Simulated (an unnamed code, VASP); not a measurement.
C: VASP beside the unnamed code

INCAR

```
SYSTEM = C
PREC = Accurate
ENCUT = 520
EDIFF = 1E-6
ISMEAR = 0
SIGMA = 0.05
LREAL = Auto
LASPH = .TRUE.
NELM = 60
ALGO = Normal
ISIF = 2
LWAVE = .FALSE.
LCHARG = .FALSE.
GGA = PS
NBANDS = 43
```

The input KPOINTS:

```
Automatic mesh
0
G
  6 6 6
  0 0 0
```

POSCAR

```
C
1.0
    0.0000000000      3.5537981836     -3.5537981836
   -3.5537981836      0.0000000000     -3.5537981836
   -3.5537981836      3.5537981836      0.0000000000
C
15
Direct
    0.2500000000      0.7500000000      0.2500000000
    0.7500000000      0.2500000000      0.2500000000
    0.2500000000      0.2500000000      0.2500000000
    0.7500000000      0.7500000000      0.7500000000
    0.2500000000      0.7500000000      0.7500000000
    0.7500000000      0.2500000000      0.7500000000
    0.2500000000      0.2500000000      0.7500000000
    0.8750000000      0.3750000000      0.3750000000
    0.3750000000      0.3750000000      0.3750000000
    0.7678147794      0.7678147794      0.4487454412
    0.3750000000      0.8750000000      0.3750000000
    0.8750000000      0.3750000000      0.8750000000
    0.3750000000      0.3750000000      0.8750000000
    0.8750000000      0.8750000000      0.8750000000
    0.3750000000      0.8750000000      0.8750000000
```

Input for the unnamed code:

```yaml
crystal:
  lattice:
    - [0.0, 3.5537981836, -3.5537981836]
    - [-3.5537981836, 0.0, -3.5537981836]
    - [-3.5537981836, 3.5537981836, 0.0]
  atoms:
    - { symbol: C, position: [0.25, 0.75, 0.25] }
    - { symbol: C, position: [0.75, 0.25, 0.25] }
    - { symbol: C, position: [0.25, 0.25, 0.25] }
    - { symbol: C, position: [0.75, 0.75, 0.75] }
    - { symbol: C, position: [0.25, 0.75, 0.75] }
    - { symbol: C, position: [0.75, 0.25, 0.75] }
    - { symbol: C, position: [0.25, 0.25, 0.75] }
    - { symbol: C, position: [0.875, 0.375, 0.375] }
    - { symbol: C, position: [0.375, 0.375, 0.375] }
    - { symbol: C, position: [0.7678147794, 0.7678147794, 0.4487454412] }
    - { symbol: C, position: [0.375, 0.875, 0.375] }
    - { symbol: C, position: [0.875, 0.375, 0.875] }
    - { symbol: C, position: [0.375, 0.375, 0.875] }
    - { symbol: C, position: [0.875, 0.875, 0.875] }
    - { symbol: C, position: [0.375, 0.875, 0.875] }
basis:
  ecutwfc: 420
kpoints:
  mp_grid: { grid: [6, 6, 6] }
hamiltonian:
  xc: pbesol
  pseudopotentials: { kind: paw, paw: { folder: soft_1 } }
scf:
  occupations: { method: gaussian, width: 0.05 }
output:
  forces: true
  stress: true
  eigenvalues: true
  write_density: true
  write_potential: true
  elf: true
  volumetric_format: npy
```

Change from the starting cell: C vacancy; atom 10 moved 0.375 of the way to it and +0.525 Å across, host rigid.

Alike in both runs: task single point; functional PBEsol; k mesh 6 × 6 × 6; occupations gaussian, width 0.05 eV; no spin polarisation.

|  | VASP | unnamed code |
| --- | --- | --- |
| version | VASP 6.6.1 | unnamed code |
| potentials or method | VASP PAW PBE potentials, release 64 (C) | scalar-relativistic, plane waves, PAW |
| plane-wave cutoff (eV) | 520 | 420 |
| valence electrons in the cell | 60 | 60 |

VASP gave:

```
gap on the k mesh at the Fermi level (eV)                     : none
pressure (GPa)                                                : -4.2
traceless stress, the component that is largest in VASP (GPa) : -17.50
rms of the force components (eV/Å)                            : 1.901
```

Q: Which values does the unnamed code return?

A: gap on the k mesh at the Fermi level (eV): none; pressure (GPa): -5.2; traceless stress, the component that is largest in VASP (GPa): -17.51; rms of the force components (eV/Å): 1.901.

VASP's potentials were made for PBE, not for PBEsol, and the unnamed code warns of the same on its side. Atom by atom the forces differ by 0.019 eV/Å (rms over components). A gap of «none» marks a metal or a gap that the smearing closes. The functional is the same, so the differences come from potentials, cutoffs and numerics.

Run times:

- unnamed code: 18 s of wall time on 4 threads of an Arm Neoverse N1, started by `dft run input.yaml --threads 4 --pin off --max-ram 8192MiB --backend cpu --events-out ev --progress --plain --runs-dir out`.

Each run was timed once on a shared host, so it is rough. A time includes anything else that the run computed. The unnamed code was a development build. These times show the scale of the cost.
